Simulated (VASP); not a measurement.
# HfB (a cell with a defect) in VASP: single point with PBE

Aim: the single point of HfB (a cell with a defect) with PBE.

Program: VASP 6.6.1. These are calculated values, not measurements. Logs are shortened: lines on timing, memory, paths and dates and some standing lists are left out, and cuts for length are marked.

## 1. The cell of the first run

The cell holds a defect, 54 atoms: a = 9.800 Å, b = 9.800 Å, c = 9.800 Å, α = 60.00°, β = 60.00°, γ = 60.00°.

## 2. Single point, PBE

The input, INCAR:

```
SYSTEM = HfB
ALGO = Normal ; EDIFF = 1E-6
ENCUT = 420 ; GGA = PE
GGA_COMPAT = .False. ; ISIF = 2
ISMEAR = -1 ; LASPH = .True.
LCHARG = .True. ; LELF = .True.
LREAL = Auto ; LVHAR = .True.
LWAVE = .False. ; NBANDS = 208
NELM = 120 ; PREC = Accurate
SIGMA = 0.02
```

The input, KPOINTS:

```
k-points
0
Gamma
  3 3 3
  0 0 0
```

The input, POSCAR:

```
HfB
1.0
    0.0000000000      6.9300000000      6.9300000000
    6.9300000000      0.0000000000      6.9300000000
    6.9300000000      6.9300000000      0.0000000000
B Hf
27 27
Direct
    0.1666666667      0.1666666667      0.1666666667
    0.0000000000      0.0000000000      0.0000000000
    0.0000000000      0.0000000000      0.6666666667
    0.0000000000      0.3333333333      0.0000000000
    0.0000000000      0.3333333333      0.3333333333
    0.0000000000      0.3333333333      0.6666666667
    0.0000000000      0.6666666667      0.0000000000
    0.0000000000      0.6666666667      0.3333333333
    0.0000000000      0.6666666667      0.6666666667
    0.3333333333      0.0000000000      0.0000000000
    0.3333333333      0.0000000000      0.3333333333
    0.3333333333      0.0000000000      0.6666666667
    0.3333333333      0.3333333333      0.0000000000
    0.3333333333      0.3333333333      0.3333333333
    0.3333333333      0.3333333333      0.6666666667
    0.3333333333      0.6666666667      0.0000000000
    0.3333333333      0.6666666667      0.3333333333
    0.3333333333      0.6666666667      0.6666666667
    0.6666666667      0.0000000000      0.0000000000
    0.6666666667      0.0000000000      0.3333333333
    0.6666666667      0.0000000000      0.6666666667
    0.6666666667      0.3333333333      0.0000000000
    0.6666666667      0.3333333333      0.3333333333
    0.6666666667      0.3333333333      0.6666666667
    0.6666666667      0.6666666667      0.0000000000
    0.6666666667      0.6666666667      0.3333333333
    0.6666666667      0.6666666667      0.6666666667
    0.1666666667      0.1666666667      0.5000000000
    0.1666666667      0.1666666667      0.8333333333
    0.1666666667      0.5000000000      0.1666666667
    0.1666666667      0.5000000000      0.5000000000
    0.1666666667      0.5000000000      0.8333333333
    0.1666666667      0.8333333333      0.1666666667
    0.1666666667      0.8333333333      0.5000000000
    0.1666666667      0.8333333333      0.8333333333
    0.5000000000      0.1666666667      0.1666666667
    0.5000000000      0.1666666667      0.5000000000
    0.5000000000      0.1666666667      0.8333333333
    0.5000000000      0.5000000000      0.1666666667
    0.5000000000      0.5000000000      0.5000000000
    0.5000000000      0.5000000000      0.8333333333
    0.5000000000      0.8333333333      0.1666666667
    0.5000000000      0.8333333333      0.5000000000
    0.5000000000      0.8333333333      0.8333333333
    0.8333333333      0.1666666667      0.1666666667
    0.8333333333      0.1666666667      0.5000000000
    0.8333333333      0.1666666667      0.8333333333
    0.8333333333      0.5000000000      0.1666666667
    0.8333333333      0.5000000000      0.5000000000
    0.8333333333      0.5000000000      0.8333333333
    0.8333333333      0.8333333333      0.1666666667
    0.8333333333      0.8333333333      0.5000000000
    0.8333333333      0.8333333333      0.8333333333
    0.0000000000      0.0000000000      0.3333333333
```

Potentials or basis: VASP PAW PBE potentials, release 64 (B, Hf_pv).

The run is started by

```bash
> cat potpaw_PBE.64/B/POTCAR potpaw_PBE.64/Hf_pv/POTCAR > POTCAR
> mpirun -np 1 vasp_std > vasp.out
```

OUTCAR:

```text
SYSTEM = HfB
   EDIFF = 1E-6
   ENCUT = 420
   GGA = PE
   ISIF = 2
   ISMEAR = -1
   LASPH = .True.
   LREAL = Auto
   NELM = 120
   PREC = Accurate

 ion  position               nearest neighbor table
   1  0.167  0.167  0.167-  54 2.31
   2  0.000  0.000  0.000-  29 2.31  33 2.31  35 2.31  45 2.31  47 2.31  51 2.31
   3  0.000  0.000  0.667-  35 2.31  47 2.31  28 2.31  46 2.31  34 2.31  53 2.31
   4  0.000  0.333  0.000-  29 2.31  45 2.31  32 2.31  48 2.31  50 2.31
   5  0.000  0.333  0.333-  46 2.31  48 2.31  28 2.31  30 2.31  49 2.31
   6  0.000  0.333  0.667-  28 2.31  29 2.31  47 2.31  50 2.31  49 2.31  31 2.31
   7  0.000  0.667  0.000-  35 2.31  51 2.31  30 2.31  48 2.31  32 2.31  53 2.31
   8  0.000  0.667  0.333-  30 2.31  33 2.31  51 2.31  52 2.31  31 2.31  49 2.31
   9  0.000  0.667  0.667-  53 2.31  34 2.31  32 2.31  50 2.31  52 2.31  31 2.31
  10  0.333  0.000  0.000-  29 2.31  33 2.31  38 2.31  42 2.31  44 2.31
  11  0.333  0.000  0.333-  34 2.31  42 2.31  36 2.31  28 2.31  43 2.31
  12  0.333  0.000  0.667-  28 2.31  29 2.31  35 2.31  44 2.31  43 2.31  37 2.31
  13  0.333  0.333  0.000-  32 2.31  38 2.31  36 2.31  30 2.31  41 2.31
  14  0.333  0.333  0.333-  28 2.31  30 2.31  36 2.31  31 2.31  37 2.31  39 2.31
  15  0.333  0.333  0.667-  29 2.31  31 2.31  32 2.31  37 2.31  38 2.31  40 2.31
  16  0.333  0.667  0.000-  30 2.31  33 2.31  35 2.31  44 2.31  41 2.31  39 2.31
  17  0.333  0.667  0.333-  33 2.31  31 2.31  34 2.31  39 2.31  42 2.31  40 2.31
  18  0.333  0.667  0.667-  35 2.31  34 2.31  32 2.31  41 2.31  43 2.31  40 2.31
[... 48 lines left out ...]
                            46 3.27  49 3.27  50 3.27  36 3.27  28 3.27  35 3.27  29 3.27  45 3.27
  48  0.833  0.500  0.167-   5 2.31  23 2.31  25 2.31  26 2.31   7 2.31   4 2.31  39 3.27  40 3.27
                            42 3.27  45 3.27  46 3.27  49 3.27  51 3.27  53 3.27  50 3.27  30 3.27
  49  0.833  0.500  0.500-  24 2.31  26 2.31   8 2.31   5 2.31   6 2.31  27 2.31  40 3.27  41 3.27
                            43 3.27  46 3.27  47 3.27  48 3.27  50 3.27  51 3.27  52 3.27  30 3.27
  50  0.833  0.500  0.833-  27 2.31  22 2.31   6 2.31   4 2.31  25 2.31   9 2.31  41 3.27  44 3.27
                            47 3.27  49 3.27  52 3.27  53 3.27  39 3.27  29 3.27  31 3.27  45 3.27
  51  0.833  0.833  0.167-  26 2.31   8 2.31  19 2.31  20 2.31   7 2.31   2 2.31  42 3.27  43 3.27
                            48 3.27  49 3.27  52 3.27  36 3.27  30 3.27  47 3.27  35 3.27  33 3.27
  52  0.833  0.833  0.500-  27 2.31  20 2.31   8 2.31  21 2.31   9 2.31  54 2.31  44 3.27  49 3.27
                            50 3.27  51 3.27  53 3.27  43 3.27  31 3.27  33 3.27  45 3.27  37 3.27
  53  0.833  0.833  0.833-   9 2.31  21 2.31  25 2.31  19 2.31   7 2.31   3 2.31  44 3.27  50 3.27
                            52 3.27  42 3.27  32 3.27  46 3.27  48 3.27  34 3.27  38 3.27  47 3.27
  54  0.000  0.000  0.333-  33 2.31  45 2.31  34 2.31   1 2.31  46 2.31  52 2.31

  LATTYP: Found a face centered cubic cell.
 ALAT       =    13.8600000000

  Lattice vectors:

 A1 = (   0.0000000000,   6.9300000000,   6.9300000000)
 A2 = (   6.9300000000,   0.0000000000,   6.9300000000)
 A3 = (   6.9300000000,   6.9300000000,   0.0000000000)

Analysis of symmetry for initial positions (statically):
=====================================================================
 Subroutine PRICEL returns:
 Original cell was already a primitive cell.

 Routine SETGRP: Setting up the symmetry group for a
 face centered cubic supercell.

 Subroutine GETGRP returns: Found  8 space group operations
 (whereof  2 operations were pure point group operations)
 out of a pool of 48 trial point group operations.

The static configuration has the point symmetry C_1h.
 The point group associated with its full space group is C_4v.

Analysis of symmetry for dynamics (positions and initial velocities):
=====================================================================
 Subroutine PRICEL returns:
 Original cell was already a primitive cell.

 Routine SETGRP: Setting up the symmetry group for a
 face centered cubic supercell.

 Subroutine GETGRP returns: Found  8 space group operations
 (whereof  2 operations were pure point group operations)
 out of a pool of 48 trial point group operations.

The dynamic configuration has the point symmetry C_1h.
 The point group associated with its full space group is C_4v.

 Subroutine INISYM returns: Found  8 space group operations
 (whereof  2 operations are pure point group operations),
 and found     1 'primitive' translations

----------------------------------------------------------------------------------------

                                     Primitive cell

  volume of cell :     665.6251

  direct lattice vectors                    reciprocal lattice vectors
[... 135 lines left out ...]
  Length of vectors
     0.041655864  0.041655864  0.041655864

  Shift w.r.t. Gamma in fractional coordinates (k-lattice)
     0.000000000  0.000000000  0.000000000

 Subroutine IBZKPT returns following result:
 ===========================================

 Found      6 irreducible k-points:

 Following reciprocal coordinates:
            Coordinates               Weight
  0.000000  0.000000  0.000000      1.000000
  0.333333  0.000000  0.000000      8.000000
  0.333333  0.333333  0.000000      2.000000
  0.000000  0.333333  0.333333      4.000000
 -0.333333  0.333333  0.000000      4.000000
  0.000000 -0.333333  0.333333      8.000000
   k-points           NKPTS =      6   k-points in BZ     NKDIM =      6   number of bands    NBANDS=    208
   number of dos      NEDOS =    301   number of ions     NIONS =     54
   total plane-waves  NPLWV = 343000
   dimension x,y,z NGX =    70 NGY =   70 NGZ =   70
   dimension x,y,z NGXF=   140 NGYF=  140 NGZF=  140
   ions per type =              27  27
   NGX,Y,Z   is equivalent  to a cutoff of  11.87, 11.87, 11.87 a.u.
   NGXF,Y,Z  is equivalent  to a cutoff of  23.75, 23.75, 23.75 a.u.
 SYSTEM =  HfB
   PREC   = accura    normal or accurate (medium, high low for compatibility)
   ISTART =      0    job   : 0-new  1-cont  2-samecut
   ICHARG =      2    charge: 1-file 2-atom 10-const
   ISPIN  =      1    spin polarized calculation?
   LNONCOLLINEAR =      F non collinear calculations
   LSORBIT =      F    spin-orbit coupling
   LASPH  =      T    aspherical Exc in radial PAW
   ENCUT  =  420.0 eV  30.87 Ry    5.56 a.u.  16.38 16.38 16.38*2*pi/ulx,y,z
   NELM   =    120;   NELMIN=  2; NELMDL= -5     # of ELM steps
   EDIFF  = 0.1E-05   stopping-criterion for ELM
   LREAL  =      T    real-space projection
   EDIFFG = 0.1E-04   stopping-criterion for IOM
   NSW    =      0    number of steps for IOM
   IBRION =     -1    ionic relax: 0-MD 1-quasi-New 2-CG
   NFREE  =      0    steps in history (QN), initial steepest desc. (CG)
   ISIF   =      2    stress and relaxation
   ISYM   =      2    0-nonsym 1-usesym 2-fastsym
   POTIM  = 0.5000    time-step for ionic-motion
   TEBEG  =    0.0;   TEEND  =   0.0 temperature during run
   PSTRESS=    0.0 pullay stress
   NELECT =     351.0000    total number of electrons
   NUPDOWN=      -1.0000    fix difference up-down
   EMIN   =  10.00;   EMAX   =-10.00  energy-range for DOS
   EFERMI =   0.00;   METHOD = LEGACY
   ISMEAR =    -1;   SIGMA  =   0.02  broadening in eV -4-tet -1-fermi 0-gaus
   EFERMI_NEDOS =   21; number of points for ismear=-14 and -15
   IALGO  =     38    algorithm
   IMIX   =      4    mixing-type and parameters
     AMIX     =   0.40;   BMIX     =  1.00
     AMIX_MAG =   1.60;   BMIX_MAG =  1.00
  volume/ion in A,a.u.               =      12.33        83.18
  Fermi-wavevector in a.u.,A,eV,Ry     =   1.322617  2.499383 23.800871  1.749315
  Thomas-Fermi vector in A             =   2.452285
   LORBIT       =      0    0 simple, 1 ext, 2 COOP (PROOUT), +10 PAW based schemes
   GGA     = PE    functional components
   LHFCALC =     F    Hartree Fock is set to
   AEXX    =    0.0000 exact exchange contribution
   IVDW    =     0    specifies the selected vdW correction
   LEPSILON=     F    determine dielectric tensor
   LRPA    =     F    only Hartree local field effects (RPA)
 non-spin polarized calculation
  energy-cutoff  :      420.00
  volume of cell :      665.63
 maximum number of plane-waves:     13107
 NGX is ok and might be reduce to    70
   NGX = 33   NGY = 33   NGZ = 33

 number of electron     351.0000003 magnetization

 Free energy of the ion-electron system (eV)
  ---------------------------------------------------
  ext. energy  EPLUGINS =         0.00000000
  ---------------------------------------------------
  free energy    TOTEN  =      -449.04852180 eV

  energy without entropy =     -449.01225620  energy(sigma->0) =     -449.03038900

 E-fermi :   5.4348     XC(G=0): -12.2933

 val. band max:        5.4312732522   @ k =   0.0000   0.3333   0.3333
 cond. band min:       5.4451834419   @ k =   0.3333   0.3333   0.0000
 fundamental gap:      0.0139101898
 Fermi energy:         5.4348274215

 k-point     1 :       0.0000    0.0000    0.0000
  band No.  band energies     occupation
      1     -26.6165      2.00000
      2     -26.6165      2.00000
      3     -25.9776      2.00000
      4     -24.1761      2.00000
      5     -24.1162      2.00000
      6     -23.8169      2.00000
[... 1129 lines left out ...]
    186       6.4526      0.00000
    187       6.5834      0.00000
 [bands above 187 left out]

------------------------ aborting loop because EDIFF is reached ----------------------------------------

  FORCE on cell =-STRESS in cart. coord.  units (eV):
  Direction    XX          YY          ZZ          XY          YZ          ZX
  --------------------------------------------------------------------------------------
  -------------------------------------------------------------------------------------
  Total      129.8535969    129.8535969    127.2955384      0.0000000      0.0000000     -0.0000000
  in kB      312.5610570    312.5610570    306.4037422      0.0000000      0.0000000     -0.0000000
  external PRESSURE =     310.5086188 kB  Pullay stress =       0.0000000 kB

 VOLUME and BASIS-vectors are now :
 -----------------------------------------------------------------------------
  energy-cutoff  :      420.00
  volume of cell :      665.63
      direct lattice vectors                 reciprocal lattice vectors
     0.000000000  6.930000000  6.930000000    -0.072150072  0.072150072  0.072150072
     6.930000000  0.000000000  6.930000000     0.072150072 -0.072150072  0.072150072
     6.930000000  6.930000000  0.000000000     0.072150072  0.072150072 -0.072150072

 POSITION                                       TOTAL-FORCE (eV/Angst)
 -----------------------------------------------------------------------------------
      2.31000      2.31000      2.31000         0.000000      0.000000      3.302386
      0.00000      0.00000      0.00000         0.110038      0.110038      0.130188
      4.62000      4.62000      0.00000        -0.110038     -0.110038      0.130188
      2.31000      0.00000      2.31000         0.000000      1.162874     -0.030527
      4.62000      2.31000      2.31000        -1.162874      0.000000     -0.030527
      6.93000      4.62000      2.31000        -0.154367      0.154367      0.032379
[... 46 lines left out ...]
     11.55000     11.55000     11.55000         0.095311      0.095311      0.009118
      2.31000      2.31000      0.00000         0.000000      0.000000      5.038956
 -----------------------------------------------------------------------------------
    total drift:                                0.000012      0.000012     -0.000122

  FREE ENERGIE OF THE ION-ELECTRON SYSTEM (eV)
  ---------------------------------------------------
  free  energy   TOTEN  =      -449.0485218015 eV

  energy  without entropy=     -449.0122562022  energy(sigma->0) =     -449.03038900
```

It took 71 min on 1 thread of Intel Xeon 8259CL, shared host; peak memory 0.94 GiB.

Results:

* Free energy: -449.0485 eV
* Pressure: 31.1 GPa
* Largest force: 6.018 eV/Å
* Band gap on the k mesh: zero (an odd number of electrons rules out a gap without spin polarisation)

Forces on the atoms (eV/Å):
```
B    0.000  0.000  3.302
B    0.110  0.110  0.130
B   -0.110 -0.110  0.130
B    0.000  1.163 -0.031
B   -1.163  0.000 -0.031
B   -0.154  0.154  0.032
B   -0.037  0.037 -0.151
B   -0.007  0.000  0.242
B    0.000  0.007  0.242
B    1.163  0.000 -0.031
B    0.000 -1.163 -0.031
B    0.154 -0.154  0.032
B    0.000  0.000 -1.345
B   -0.037 -0.037 -0.151
B    0.037  0.037 -0.151
B    0.559  0.000 -0.023
B    0.110 -0.110  0.130
B    0.000 -0.559 -0.023
B    0.037 -0.037 -0.151
B    0.000 -0.007  0.242
B    0.007  0.000  0.242
B    0.000  0.559 -0.023
B   -0.110  0.110  0.130
B   -0.559  0.000 -0.023
B    0.154  0.154  0.032
B   -0.154 -0.154  0.032
B    0.000  0.000  0.330
Hf  -0.157 -0.157  0.061
Hf   0.157  0.157  0.061
Hf  -0.230  0.000 -0.179
Hf  -0.095  0.095  0.009
Hf   0.000  0.230 -0.179
Hf  -5.843  0.000 -0.371
Hf   0.000  5.843 -0.371
Hf   0.034 -0.034 -0.020
Hf   0.000 -0.230 -0.179
Hf   0.095 -0.095  0.009
Hf   0.230  0.000 -0.179
Hf   0.034  0.034 -0.020
Hf  -0.034 -0.034 -0.020
Hf   0.000  0.000  0.070
Hf   0.157 -0.157  0.061
Hf   0.000 -0.079 -0.044
Hf   0.079  0.000 -0.044
Hf   0.000 -5.843 -0.371
Hf   5.843  0.000 -0.371
Hf  -0.034  0.034 -0.020
Hf  -0.157  0.157  0.061
Hf  -0.079  0.000 -0.044
Hf   0.000  0.079 -0.044
Hf  -0.095 -0.095  0.009
Hf   0.000  0.000 -6.018
Hf   0.095  0.095  0.009
Hf   0.000  0.000  5.039
```

Stress tensor (GPa, compression positive):
```
31.26  0.00  0.00
 0.00 31.26  0.00
 0.00  0.00 30.64
```

Levels at points of the mesh, in eV from the Fermi level:
| k point | band 173 | band 174 | band 175 | band 176 | band 177 | band 178 |
| --- | --- | --- | --- | --- | --- | --- |
| (0.00, 0.00, 0.00) | -0.58 | -0.58 | -0.43 | -0.25 | 0.44 | 0.52 |

Caveat: spin-orbit coupling is left out, which moves the levels of the heavy elements.
